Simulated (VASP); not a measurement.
Set up this calculation in VASP 6.6.1, as the native input.

| Item | Value |
| --- | --- |
| Task | single point |
| Functional | PBE |
| Potentials or basis | VASP PAW PBE potentials, release 64 (In_d, Se) |
| Cutoff | 500 eV |
| k mesh | 12 × 12 × 6 |
| Occupations | gaussian, width 0.15 eV |
| Spin | no spin polarisation |
| Dipole correction | no |
| Further INCAR settings | ALGO = Normal; EDIFF = 1e-06; NBANDS = 34 |

The structure of InSe2 lies in POSCAR:

```
InSe2
1.0
    3.4517672263      0.0000000000      0.0000000000
    0.0000000000      3.4517672263      0.0000000000
    0.0000000000      0.0000000000     10.3666925108
In Se
2 4
Direct
    0.0000000000      0.5000000000      0.7035891433
    0.5000000000      0.0000000000      0.2964108567
    0.0000000000      0.5000000000      0.3657763741
    0.5000000000      0.0000000000      0.6342236259
    0.0000000000      0.0000000000      0.0000000000
    0.5000000000      0.5000000000      0.0000000000
```

These files were run (other wordings do the same):

INCAR

```
SYSTEM = InSe2
ALGO = Normal ; EDIFF = 1E-6
ENCUT = 500 ; GGA = PE
GGA_COMPAT = .False. ; ISIF = 2
ISMEAR = 0 ; LASPH = .True.
LCHARG = .False. ; LREAL = .False.
LWAVE = .False. ; NBANDS = 34
NELM = 120 ; PREC = Accurate
SIGMA = 0.15
```

KPOINTS

```
k-points
0
Gamma
  12 12 6
  0 0 0
```

Potentials or basis: VASP PAW PBE potentials, release 64 (In_d, Se).

Launch:

```console
$ cat potpaw_PBE.64/In_d/POTCAR potpaw_PBE.64/Se/POTCAR > POTCAR
$ mpirun -np 1 vasp_std > vasp.out
```

It gave:

* Pressure: 27.8 GPa
* Largest force: 1.638 eV/Å
* Band gap on the k mesh: zero (bands 25 and 26 overlap by 3.12 eV)

Caveat: the stress differs along the axes, from 3 to 40 GPa; spin-orbit coupling is left out, which moves the levels of the heavy elements; forces of over 1 eV/Å act on the atoms, so gaps and moduli don't describe the material at rest.

Run time: 8.3 min on 1 thread of Oxide Virtual Turin-like Processor, on a shared host, peak memory 0.45 GiB.
